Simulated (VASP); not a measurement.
# SrTiO3 (Pm-3m) in VASP: a series of runs

The runs below take SrTiO3 through single point, with PBE.

Everything below comes from runs of VASP 6.6.1. Logs are shortened: lines on timing, memory, paths and dates and some standing lists are left out, and cuts for length are marked.

## (1) The cell of the first run

The structure is cubic, space group Pm-3m (No. 221). Conventional cell: a = 3.937 Å, b = 3.937 Å, c = 3.937 Å, α = 90.00°, β = 90.00°, γ = 90.00°. Within 3.7 Å of Sr (site symmetry m-3m) lie 12 O at 2.78 Å and 8 Ti at 3.41 Å. Within 2.6 Å of Ti (site symmetry m-3m) lie 6 O at 1.97 Å. Within 2.6 Å of O (site symmetry 4/mmm) lie 2 Ti at 1.97 Å.

## (2) Single point, PBE

Contents of INCAR:

```
ALGO = Normal
EDIFF = 1E-6
ENCUT = 600
GGA = PE
GGA_COMPAT = F
ISIF = 2
ISMEAR = 0
LASPH = T
LCHARG = F
LREAL = F
LWAVE = F
NBANDS = 28
NELM = 120
PREC = Accurate
SIGMA = 0.02
```

Contents of KPOINTS:

```
k-points
0
Gamma
  8 8 8
```

Contents of POSCAR:

```
SrTiO3
1.0
    3.9365171027      0.0000000000      0.0000000000
    0.0000000000      3.9365171027      0.0000000000
    0.0000000000      0.0000000000      3.9365171027
Sr Ti O
1 1 3
Direct
    0.0000000000      0.0000000000      0.0000000000
    0.5000000000      0.5000000000      0.5000000000
    0.5000000000      0.5000000000      0.0000000000
    0.0000000000      0.5000000000      0.5000000000
    0.5000000000      0.0000000000      0.5000000000
```

Potentials or basis: VASP PAW PBE potentials, release 64 (Sr_sv, Ti_sv, O).

The run is started by

```
cat potpaw_PBE.64/Sr_sv/POTCAR potpaw_PBE.64/Ti_sv/POTCAR potpaw_PBE.64/O/POTCAR > POTCAR
mpirun -np 1 vasp_std > vasp.out
```

OUTCAR:

```text
EDIFF = 1E-6
   ENCUT = 600
   GGA = PE
   ISIF = 2
   ISMEAR = 0
   LASPH = T
   LREAL = F
   NELM = 120
   PREC = Accurate

 ion  position               nearest neighbor table
   1  0.000  0.000  0.000-   3 2.78   4 2.78   5 2.78   4 2.78   5 2.78   3 2.78   4 2.78   4 2.78
                             3 2.78   5 2.78   5 2.78   3 2.78   2 3.41   2 3.41   2 3.41   2 3.41
   2  0.500  0.500  0.500-   3 1.97   4 1.97   5 1.97   3 1.97   5 1.97   4 1.97   1 3.41   1 3.41
                             1 3.41   1 3.41   1 3.41   1 3.41   1 3.41   1 3.41
   3  0.500  0.500  0.000-   2 1.97   2 1.97   1 2.78   1 2.78   1 2.78   1 2.78
   4  0.000  0.500  0.500-   2 1.97   2 1.97   1 2.78   1 2.78   1 2.78   1 2.78
   5  0.500  0.000  0.500-   2 1.97   2 1.97   1 2.78   1 2.78   1 2.78   1 2.78

  LATTYP: Found a simple cubic cell.
 ALAT       =     3.9365171027

  Lattice vectors:

 A1 = (   3.9365171027,   0.0000000000,   0.0000000000)
 A2 = (   0.0000000000,   3.9365171027,   0.0000000000)
 A3 = (   0.0000000000,   0.0000000000,   3.9365171027)

Analysis of symmetry for initial positions (statically):
=====================================================================
 Subroutine PRICEL returns:
 Original cell was already a primitive cell.

 Routine SETGRP: Setting up the symmetry group for a
 simple cubic supercell.

 Subroutine GETGRP returns: Found 48 space group operations
 (whereof 48 operations were pure point group operations)
 out of a pool of 48 trial point group operations.

The static configuration has the point symmetry O_h .

Analysis of symmetry for dynamics (positions and initial velocities):
=====================================================================
 Subroutine PRICEL returns:
 Original cell was already a primitive cell.

 Routine SETGRP: Setting up the symmetry group for a
 simple cubic supercell.

 Subroutine GETGRP returns: Found 48 space group operations
 (whereof 48 operations were pure point group operations)
 out of a pool of 48 trial point group operations.

The dynamic configuration has the point symmetry O_h .

 Subroutine INISYM returns: Found 48 space group operations
 (whereof 48 operations are pure point group operations),
 and found     1 'primitive' translations

----------------------------------------------------------------------------------------

                                     Primitive cell

  volume of cell :      61.0009

  direct lattice vectors                    reciprocal lattice vectors
     3.936517103  0.000000000  0.000000000     0.254031667  0.000000000  0.000000000
     0.000000000  3.936517103  0.000000000     0.000000000  0.254031667  0.000000000
     0.000000000  0.000000000  3.936517103     0.000000000  0.000000000  0.254031667

  length of vectors
     3.936517103  3.936517103  3.936517103     0.254031667  0.254031667  0.254031667

  position of ions in fractional coordinates (direct lattice)
     0.000000000  0.000000000  0.000000000
     0.500000000  0.500000000  0.500000000
     0.500000000  0.500000000  0.000000000
     0.000000000  0.500000000  0.500000000
     0.500000000  0.000000000  0.500000000

  ion indices of the primitive-cell ions
   primitive index   ion index
                 1           1
                 2           2
                 3           3
                 4           4
                 5           5

----------------------------------------------------------------------------------------

 KPOINTS: k-points

Automatic generation of k-mesh.
 Grid dimensions read from file:
 generate k-points for:    8    8    8

 Generating k-lattice:

  Cartesian coordinates                     Fractional coordinates (reciprocal lattice)
     0.031753958  0.000000000  0.000000000     0.125000000  0.000000000  0.000000000
     0.000000000  0.031753958  0.000000000     0.000000000  0.125000000  0.000000000
     0.000000000  0.000000000  0.031753958     0.000000000  0.000000000  0.125000000

  Length of vectors
     0.031753958  0.031753958  0.031753958

  Shift w.r.t. Gamma in fractional coordinates (k-lattice)
     0.000000000  0.000000000  0.000000000

 Subroutine IBZKPT returns following result:
 ===========================================

 Found     35 irreducible k-points:

 Following reciprocal coordinates:
            Coordinates               Weight
  0.000000  0.000000  0.000000      1.000000
  0.125000  0.000000  0.000000      6.000000
  0.250000  0.000000  0.000000      6.000000
  0.375000  0.000000  0.000000      6.000000
  0.500000  0.000000  0.000000      3.000000
  0.125000  0.125000  0.000000     12.000000
[... 16 lines left out ...]
  0.375000  0.375000  0.125000     24.000000
  0.500000  0.375000  0.125000     24.000000
 [... further k-points ...]
   k-points           NKPTS =     35   k-points in BZ     NKDIM =     35   number of bands    NBANDS=     28
   number of dos      NEDOS =    301   number of ions     NIONS =      5
   total plane-waves  NPLWV =  32768
   dimension x,y,z NGX =    32 NGY =   32 NGZ =   32
   dimension x,y,z NGXF=    64 NGYF=   64 NGZF=   64
   ions per type =               1   1   3
   NGX,Y,Z   is equivalent  to a cutoff of  13.51, 13.51, 13.51 a.u.
   NGXF,Y,Z  is equivalent  to a cutoff of  27.03, 27.03, 27.03 a.u.
 SYSTEM =  unknown system
   PREC   = accura    normal or accurate (medium, high low for compatibility)
   ISTART =      0    job   : 0-new  1-cont  2-samecut
   ICHARG =      2    charge: 1-file 2-atom 10-const
   ISPIN  =      1    spin polarized calculation?
   LNONCOLLINEAR =      F non collinear calculations
   LSORBIT =      F    spin-orbit coupling
   LASPH  =      T    aspherical Exc in radial PAW
   ENCUT  =  600.0 eV  44.10 Ry    6.64 a.u.   7.86  7.86  7.86*2*pi/ulx,y,z
   NELM   =    120;   NELMIN=  2; NELMDL= -5     # of ELM steps
   EDIFF  = 0.1E-05   stopping-criterion for ELM
   LREAL  =      F    real-space projection
   EDIFFG = 0.1E-04   stopping-criterion for IOM
   NSW    =      0    number of steps for IOM
   IBRION =     -1    ionic relax: 0-MD 1-quasi-New 2-CG
   NFREE  =      0    steps in history (QN), initial steepest desc. (CG)
   ISIF   =      2    stress and relaxation
   ISYM   =      2    0-nonsym 1-usesym 2-fastsym
   POTIM  = 0.5000    time-step for ionic-motion
   TEBEG  =    0.0;   TEEND  =   0.0 temperature during run
   PSTRESS=    0.0 pullay stress
   NELECT =      40.0000    total number of electrons
   NUPDOWN=      -1.0000    fix difference up-down
   EMIN   =  10.00;   EMAX   =-10.00  energy-range for DOS
   EFERMI =   0.00;   METHOD = LEGACY
   ISMEAR =     0;   SIGMA  =   0.02  broadening in eV -4-tet -1-fermi 0-gaus
   EFERMI_NEDOS =   21; number of points for ismear=-14 and -15
   IALGO  =     38    algorithm
   IMIX   =      4    mixing-type and parameters
     AMIX     =   0.40;   BMIX     =  1.00
     AMIX_MAG =   1.60;   BMIX_MAG =  1.00
  volume/ion in A,a.u.               =      12.20        82.33
  Fermi-wavevector in a.u.,A,eV,Ry     =   1.422272  2.687705 27.522652  2.022858
  Thomas-Fermi vector in A             =   2.542993
   LORBIT       =      0    0 simple, 1 ext, 2 COOP (PROOUT), +10 PAW based schemes
   GGA     = PE    functional components
   LHFCALC =     F    Hartree Fock is set to
   AEXX    =    0.0000 exact exchange contribution
   IVDW    =     0    specifies the selected vdW correction
   LEPSILON=     F    determine dielectric tensor
   LRPA    =     F    only Hartree local field effects (RPA)
 non-spin polarized calculation
 Gauss-broadening in eV      SIGMA  =   0.02
  energy-cutoff  :      600.00
  volume of cell :       61.00
 maximum number of plane-waves:      2064
 NGX is ok and might be reduce to    32
   NGX = 15   NGY = 15   NGZ = 15

 number of electron      39.9999974 magnetization

 Free energy of the ion-electron system (eV)
  ---------------------------------------------------
  ext. energy  EPLUGINS =         0.00000000
  ---------------------------------------------------
  free energy    TOTEN  =       -40.10982979 eV

  energy without entropy =      -40.10982979  energy(sigma->0) =      -40.10982979

 E-fermi :   4.1488     XC(G=0): -11.1438

 val. band max:        3.9679776871   @ k =   0.5000   0.5000   0.5000
 cond. band min:       5.7802096447   @ k =   0.0000   0.0000   0.0000
 fundamental gap:      1.8122319576
 Fermi energy:         4.1488134787

 k-point     1 :       0.0000    0.0000    0.0000
  band No.  band energies     occupation
      1     -52.5942      2.00000
      2     -28.8958      2.00000
      3     -28.8256      2.00000
      4     -28.8256      2.00000
      5     -28.8256      2.00000
      6     -13.3725      2.00000
[... 20 lines left out ...]
     27       9.3460      0.00000
     28       9.9692      0.00000

 k-point     2 :       0.1250    0.0000    0.0000
  band No.  band energies     occupation
      1     -52.5941      2.00000
      2     -28.9126      2.00000
      3     -28.8252      2.00000
      4     -28.8252      2.00000
      5     -28.8150      2.00000
      6     -13.3782      2.00000
[... 20 lines left out ...]
     27       9.6136      0.00000
     28      10.3375      0.00000

 k-point     3 :       0.2500    0.0000    0.0000
  band No.  band energies     occupation
      1     -52.5936      2.00000
      2     -28.9450      2.00000
      3     -28.8243      2.00000
      4     -28.8243      2.00000
      5     -28.7976      2.00000
      6     -13.4377      2.00000
[... 20 lines left out ...]
     27      10.2553      0.00000
     28      11.3473      0.00000

 k-point     4 :       0.3750    0.0000    0.0000
  band No.  band energies     occupation
      1     -52.5931      2.00000
      2     -28.9729      2.00000
      3     -28.8234      2.00000
      4     -28.8234      2.00000
      5     -28.7844      2.00000
      6     -13.5357      2.00000
[... 20 lines left out ...]
     27      10.9513      0.00000
     28      11.9581      0.00000

 k-point     5 :       0.5000    0.0000    0.0000
  band No.  band energies     occupation
      1     -52.5929      2.00000
      2     -28.9839      2.00000
      3     -28.8230      2.00000
      4     -28.8230      2.00000
      5     -28.7795      2.00000
      6     -13.5812      2.00000
[... 20 lines left out ...]
     27      11.2710      0.00000
     28      11.9093      0.00000

 k-point     6 :       0.1250    0.1250    0.0000
  band No.  band energies     occupation
      1     -52.5939      2.00000
      2     -28.9204      2.00000
      3     -28.8346      2.00000
      4     -28.8248      2.00000
      5     -28.8038      2.00000
      6     -13.3674      2.00000
[... 463 lines left out ...]
      5     -28.8013      2.00000
      6     -13.1923      2.00000
[... 20 lines left out ...]
     27      11.7751      0.00000
     28      12.1073      0.00000

 k-point    22 :       0.5000    0.2500    0.1250
  band No.  band energies     occupation
      1     -52.5921      2.00000
      2     -28.9435      2.00000
      3     -28.8547      2.00000
      4     -28.8312      2.00000
      5     -28.8080      2.00000
      6     -13.1932      2.00000
[... 20 lines left out ...]
     27      11.9875      0.00000
     28      12.2470      0.00000

 k-point    23 :       0.3750    0.3750    0.1250
  band No.  band energies     occupation
      1     -52.5918      2.00000
      2     -28.9172      2.00000
      3     -28.8775      2.00000
      4     -28.8322      2.00000
      5     -28.8194      2.00000
      6     -12.9799      2.00000
[... 20 lines left out ...]
     27      12.0356      0.00000
     28      12.4818      0.00000

 k-point    24 :       0.5000    0.3750    0.1250
  band No.  band energies     occupation
      1     -52.5916      2.00000
      2     -28.9113      2.00000
      3     -28.8772      2.00000
      4     -28.8336      2.00000
      5     -28.8303      2.00000
      6     -12.8939      2.00000
[... 20 lines left out ...]
     27      12.0910      0.00000
     28      12.5823      0.00000

 [... further k-points ...]

------------------------ aborting loop because EDIFF is reached ----------------------------------------

  FORCE on cell =-STRESS in cart. coord.  units (eV):
  Direction    XX          YY          ZZ          XY          YZ          ZX
  --------------------------------------------------------------------------------------
  -------------------------------------------------------------------------------------
  Total        0.1581856      0.1581856      0.1581856     -0.0000000     -0.0000000     -0.0000000
  in kB        4.1547142      4.1547142      4.1547142     -0.0000000     -0.0000000     -0.0000000
  external PRESSURE =       4.1547142 kB  Pullay stress =       0.0000000 kB

 VOLUME and BASIS-vectors are now :
 -----------------------------------------------------------------------------
  energy-cutoff  :      600.00
  volume of cell :       61.00
      direct lattice vectors                 reciprocal lattice vectors
     3.936517103  0.000000000  0.000000000     0.254031667  0.000000000  0.000000000
     0.000000000  3.936517103  0.000000000     0.000000000  0.254031667  0.000000000
     0.000000000  0.000000000  3.936517103     0.000000000  0.000000000  0.254031667

 POSITION                                       TOTAL-FORCE (eV/Angst)
 -----------------------------------------------------------------------------------
      0.00000      0.00000      0.00000         0.000000      0.000000      0.000000
      1.96826      1.96826      1.96826         0.000000      0.000000      0.000000
      1.96826      1.96826      0.00000         0.000000      0.000000      0.000000
      0.00000      1.96826      1.96826         0.000000      0.000000      0.000000
      1.96826      0.00000      1.96826         0.000000      0.000000      0.000000
 -----------------------------------------------------------------------------------
    total drift:                                0.000000     -0.000000     -0.000000

  FREE ENERGIE OF THE ION-ELECTRON SYSTEM (eV)
  ---------------------------------------------------
  free  energy   TOTEN  =       -40.1098297866 eV

  energy  without entropy=      -40.1098297866  energy(sigma->0) =      -40.10982979
```

Wall time 65 s (1 thread of Intel Xeon (Emerald Rapids), shared host); peak memory 0.22 GiB.

Results:

```
Free energy            : -40.1098 eV
Pressure               : 0.4 GPa
Band gap on the k mesh : 1.81 eV (least direct gap 2.18 eV)
```

A k mesh can miss the band edges.

## (3) Single point, PBE

Contents of INCAR:

```
SYSTEM = SrTiO3
PREC     = Accurate       ! precision mode
ENCUT    = 600            ! plane-wave cutoff, eV
EDIFF    = 1E-6           ! SCF threshold, eV
ISMEAR   = 0              ! smearing method
SIGMA    = 0.02           ! smearing width, eV
LREAL    = .FALSE.        ! projectors in reciprocal space
LASPH    = .TRUE.         ! aspherical terms in the spheres
NELM     = 120            ! most SCF steps
ALGO     = Normal         ! electronic algorithm
ISIF     = 2              ! what is computed and relaxed
LWAVE    = .FALSE.        ! write WAVECAR
LCHARG   = .TRUE.         ! write CHGCAR
GGA      = PE             ! functional
LELF     = .TRUE.         ! ELF
LVHAR    = .TRUE.       
NBANDS   = 28             ! bands
GGA_COMPAT= .FALSE.
```

Contents of KPOINTS:

```
Automatic mesh
0
G
  8 8 8
  0 0 0
```

POSCAR is that of step 2.

Potentials or basis: VASP PAW PBE potentials, release 64 (Sr_sv, Ti_sv, O).

The run is started by

```
cat potpaw_PBE.64/Sr_sv/POTCAR potpaw_PBE.64/Ti_sv/POTCAR potpaw_PBE.64/O/POTCAR > POTCAR
mpirun -np 1 vasp_std > vasp.out
```

OUTCAR:

```text
SYSTEM = SrTiO3
   PREC = Accurate
   ENCUT = 600
   EDIFF = 1E-6
   ISMEAR = 0
   LREAL = .FALSE.
   LASPH = .TRUE.
   NELM = 120
   ISIF = 2
   GGA = PE

 ion  position               nearest neighbor table
   1  0.000  0.000  0.000-   3 2.78   4 2.78   5 2.78   4 2.78   5 2.78   3 2.78   4 2.78   4 2.78
                             3 2.78   5 2.78   5 2.78   3 2.78   2 3.41   2 3.41   2 3.41   2 3.41
   2  0.500  0.500  0.500-   3 1.97   4 1.97   5 1.97   3 1.97   5 1.97   4 1.97   1 3.41   1 3.41
                             1 3.41   1 3.41   1 3.41   1 3.41   1 3.41   1 3.41
[... 952 lines left out ...]
  -------------------------------------------------------------------------------------
  Total        0.1581856      0.1581856      0.1581856     -0.0000000     -0.0000000     -0.0000000
  in kB        4.1547142      4.1547142      4.1547142     -0.0000000     -0.0000000     -0.0000000
  external PRESSURE =       4.1547142 kB  Pullay stress =       0.0000000 kB

 VOLUME and BASIS-vectors are now :
 -----------------------------------------------------------------------------
  energy-cutoff  :      600.00
  volume of cell :       61.00
      direct lattice vectors                 reciprocal lattice vectors
     3.936517103  0.000000000  0.000000000     0.254031667  0.000000000  0.000000000
     0.000000000  3.936517103  0.000000000     0.000000000  0.254031667  0.000000000
     0.000000000  0.000000000  3.936517103     0.000000000  0.000000000  0.254031667

 POSITION                                       TOTAL-FORCE (eV/Angst)
 -----------------------------------------------------------------------------------
      0.00000      0.00000      0.00000         0.000000      0.000000      0.000000
      1.96826      1.96826      1.96826         0.000000      0.000000      0.000000
      1.96826      1.96826      0.00000         0.000000      0.000000      0.000000
      0.00000      1.96826      1.96826         0.000000      0.000000      0.000000
      1.96826      0.00000      1.96826         0.000000      0.000000      0.000000
 -----------------------------------------------------------------------------------
    total drift:                                0.000000     -0.000000     -0.000000

  FREE ENERGIE OF THE ION-ELECTRON SYSTEM (eV)
  ---------------------------------------------------
  free  energy   TOTEN  =       -40.1098297866 eV

  energy  without entropy=      -40.1098297866  energy(sigma->0) =      -40.10982979
```

stdout:

```text
POSCAR found type information on POSCAR SrTiO
 POSCAR found :  3 types and       5 ions
 scaLAPACK will be used
 LDA part: xc-table for (Slater+PW92), standard interpolation
 POSCAR, INCAR and KPOINTS ok, starting setup
 FFT: planning ... GRIDC
 FFT: planning ... GRID_SOFT
 FFT: planning ... GRID
 WAVECAR not read
 entering main loop
```

It took 67 s on 1 thread of Intel Xeon (Emerald Rapids), shared host; peak memory 0.22 GiB.

What came out:

```yaml
Free_energy: -40.1098 eV
Pressure: 0.4 GPa
Band_gap_on_the_k_mesh: 1.81 eV (least direct gap 2.18 eV)
```

A k mesh can miss the band edges.
